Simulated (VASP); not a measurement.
KNbO3, 5 atoms in the cell. The structure is tetragonal, space group P4mm (No. 99). The conventional cell has a = 3.996 Å, b = 3.996 Å, c = 4.063 Å, α = 90.00°, β = 90.00°, γ = 90.00°. K (site symmetry 4mm) has 12 O at 2.79 to 2.91 Å and 8 Nb at 3.44 to 3.52 Å within 3.7 Å. Nb (site symmetry 4mm) has 6 O at 1.85 to 2.21 Å within 2.5 Å. Within 2.5 Å of O (site symmetry 4mm) lie 2 Nb at 1.85 to 2.21 Å. O (site symmetry 2mm) has 2 Nb at 2.00 Å and 4 K at 2.79 to 2.91 Å and 8 O at 2.83 to 2.86 Å within 3.0 Å. 

```yaml
Program: VASP 6.6.1
Task: single point
Functional: RPBE
Potentials_or_basis: VASP PAW PBE potentials, release 64 (K_sv, Nb_sv, O)
Cutoff: 600 eV
k_mesh: 6 × 6 × 6
Occupations: gaussian, width 0.01 eV
Spin: no spin polarisation
Dipole_correction: no
Further_INCAR_settings: ALGO = Normal; EDIFF = 1e-06; NBANDS = 28
```

Potentials or basis: VASP PAW PBE potentials, release 64 (K_sv, Nb_sv, O).

Run with:

```bash
$ cat potpaw_PBE.64/K_sv/POTCAR potpaw_PBE.64/Nb_sv/POTCAR potpaw_PBE.64/O/POTCAR > POTCAR
$ mpirun -np 1 vasp_std > vasp.out
```

Hardware: 1 thread of Intel(R) Xeon(R) 6975P-C (Granite Rapids), on a shared host.

Problem. Estimate the wall time of this run.

Solution. It took 29 s on 1 thread of Intel(R) Xeon(R) 6975P-C (Granite Rapids) (shared host), peak memory 0.23 GiB. Counts: scf iterations 15, k points 40.
